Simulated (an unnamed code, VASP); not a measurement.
**Two plane-wave programs on CsCl**

```xyz
2
Lattice="0.0000 3.5100 3.5100 3.5100 0.0000 3.5100 3.5100 3.5100 0.0000" Properties=species:S:1:pos:R:3 pbc="T T T"
Cs    0.0000    0.0000    0.0000
Cl    3.5100    3.5100    3.5100
```

Alike in both runs: task single point; functional PBE; k mesh 4 × 4 × 4; occupations gaussian, width 0.1 eV; no spin polarisation.

|  | VASP | unnamed code |
| --- | --- | --- |
| version | VASP 6.6.1 | unnamed code |
| potentials or method | VASP PAW PBE potentials, release 64 (Cs_sv, Cl), cutoff 500 eV | scalar-relativistic, plane waves, PAW |
| valence electrons in the cell | 16 | 16 |

```tsv
	VASP	unnamed code	unnamed code less VASP
gap on the k mesh at the Fermi level (eV)	4.90	4.91	+0.010
least direct gap on the mesh (eV)	4.91	4.93	+0.013
pressure (GPa)	0.3	0.3	0.00
```

The functional is the same, so the differences come from potentials, cutoffs and numerics.

Neither program's run includes spin-orbit coupling.

Time and hardware:

|  | VASP | unnamed code |
| --- | --- | --- |
| wall time | not given | 1.4 s |
| run on | 1 core | 1 thread |
| processor | Intel Xeon Platinum 8259CL (Skylake/Cascade Lake) | Intel Xeon at 2.7 GHz |
| launch command | `mpirun -np 1 vasp_std > vasp.out` | `dft run input.yaml --threads 1 --pin off --max-ram 2560MiB --backend cpu --events-out ev --progress --plain --runs-dir out` |

Each run was timed once on a host shared with other jobs, which can slow it. A run may also have computed things that aren't shown. The unnamed code was a development build. These times show the scale of the cost.
